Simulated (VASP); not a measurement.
Wanted: the native input for a VASP 6.6.1 run.

```
Task                   : single point
Functional             : PBE
Potentials or basis    : VASP PAW PBE potentials, release 64 (Hf_pv, Ag, Sn_d)
Cutoff                 : 400 eV
k mesh                 : 4 × 4 × 3
Occupations            : fermi-dirac, width 0.1 eV
Spin                   : no spin polarisation
Dipole correction      : no
Further INCAR settings : ALGO = Normal; EDIFF = 1e-06; NBANDS = 38
```

The structure of HfAg2Sn2 lies in POSCAR:

```
HfAg2Sn2
1.0
    0.0379060000      4.5775950000     -0.0164000000
    4.6146830000      0.0379060000      0.0353520000
    2.2845840000      2.3271000000     -5.3400460000
Hf Ag Sn
1 2 2
Direct
    0.9766441269      0.0171606117      0.0164807004
    0.7402175619      0.2127974174      0.5179650599
    0.2227312261      0.7166688004      0.5236331079
    0.3300253081      0.3548657807      0.2775962604
    0.6218027291      0.6082960742      0.7584314663
```

One way to write it, as run:

INCAR

```
PREC = Accurate
ENCUT = 400
EDIFF = 1E-6
ISMEAR = -1
SIGMA = 0.1
LREAL = False
LASPH = True
NELM = 120
ALGO = Normal
ISIF = 2
LWAVE = False
LCHARG = False
GGA = PE
NBANDS = 38
GGA_COMPAT = False
```

KPOINTS

```
regular mesh
0
Gamma
  4 4 3
```

Potentials or basis: VASP PAW PBE potentials, release 64 (Hf_pv, Ag, Sn_d).

Command:

```console
$ cat potpaw_PBE.64/Hf_pv/POTCAR potpaw_PBE.64/Ag/POTCAR potpaw_PBE.64/Sn_d/POTCAR > POTCAR
$ mpirun -np 1 vasp_std > vasp.out
```

Results of the run:

```
Pressure               : 3.9 GPa
Largest force          : 2.366 eV/Å
Band gap on the k mesh : zero (bands 30 and 31 overlap by 0.79 eV)
```

Caveat: the k points lie up to 0.39 Å⁻¹ apart, too coarse for converged energies and pressures of a metal; spin-orbit coupling is left out, which moves the levels of the heavy elements; forces of over 1 eV/Å act on the atoms, so gaps and moduli don't describe the material at rest.

It took 93 s on 1 thread of AMD EPYC (Zen 3), with other jobs on the host, peak memory 0.2 GiB.
